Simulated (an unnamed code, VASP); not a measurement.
One calculation of PtS2, two programs

Contents of INCAR:

```
SYSTEM = PtS2
PREC = Accurate ; ENCUT = 520
EDIFF = 1E-7 ; ISMEAR = -1
SIGMA = 0.02 ; LREAL = .False.
LASPH = .True. ; NELM = 100
ALGO = Normal ; ISIF = 2
LWAVE = .False. ; LCHARG = .True.
LDIPOL = .True. ; IDIPOL = 3
DIPOL = 0.5 0.5 0.303 ; GGA = PE
LELF = .True. ; LVHAR = .True.
LVACPOTAV = .True. ; NBANDS = 18
```

KPOINTS

```
Automatic mesh
0
Gamma
  12 12 1
  0 0 0
```

The input POSCAR:

```
PtS2
1.0
    3.6441433234      0.0000000000      0.0000000000
   -1.8220716617      3.1559206931      0.0000000000
    0.0000000000      0.0000000000     29.6849614792
Pt S
1 2
Direct
    0.0000000000      0.0000000000      0.3031838194
    0.3333333333      0.6666666667      0.3430563852
    0.6666666667      0.3333333333      0.2633112536
```

Input for the unnamed code:

```yaml
crystal:
  lattice:
    - [3.6441433234, 0.0, 0.0]
    - [-1.8220716617, 3.1559206931, 0.0]
    - [0.0, 0.0, 29.6849614792]
  atoms:
    - { symbol: Pt, position: [0.0, 0.0, 0.3031838194] }
    - { symbol: S, position: [0.3333333333, 0.6666666667, 0.3430563852] }
    - { symbol: S, position: [0.6666666667, 0.3333333333, 0.2633112536] }
  periodic: [true, true, false]
kpoints:
  mp_grid: { grid: [12, 12, 1] }
  band_path:
    path:
      - [0.0, 0.0, 0.0]
      - [0.5, 0.0, 0.0]
      - [0.3333333333, 0.3333333333, 0.0]
      - [0.2, 0.0, 0.0]
      - [0.15625, 0.15625, 0.0]
      - [0.0, 0.242188, 0.0]
    npoints: 1
hamiltonian:
  xc: pbe
scf:
  occupations: { method: fermi_dirac, width: 0.02 }
  n_extra_bands: 4
output:
  forces: true
  stress: true
  eigenvalues: true
```

Change from the starting cell: hydrostatic strain +3.0%.

Alike in both runs: task single point; functional PBE; k mesh 12 × 12 × 1; occupations fermi-dirac, width 0.02 eV; no spin polarisation.

|  | VASP | unnamed code |
| --- | --- | --- |
| version | VASP 6.6.1 | unnamed code |
| potentials or method | VASP PAW PBE potentials, release 64 (Pt, S) | plane waves, PAW |
| plane-wave cutoff (eV) | 520 | 420 |
| valence electrons in the cell | 22 | 30 |

|  | VASP | unnamed code | unnamed code less VASP |
| --- | --- | --- | --- |
| gap on the k mesh at the Fermi level (eV) | 1.64 | 1.63 | -0.005 |
| rms of the force components (eV/Å) | 0.022 | 0.038 | +0.0159 |

Atom by atom the forces differ by 0.016 eV/Å (rms over components). VASP's potentials hold 22 valence electrons a cell and the unnamed code's 30, so a difference there can come from the potentials and not from the codes.

Spin-orbit coupling is off throughout.

How long it took:

- unnamed code: 3.7 s of wall time on 2 threads of an AMD EPYC 7R13 (Zen 3), started by `dft run input.yaml --threads 2 --pin off --max-ram 20275MiB --backend cpu --events-out ev --progress --plain --runs-dir out`.

Each time is that of a single run on a shared host, so it is rough. A time includes anything else that the run computed. The unnamed code was a development build.
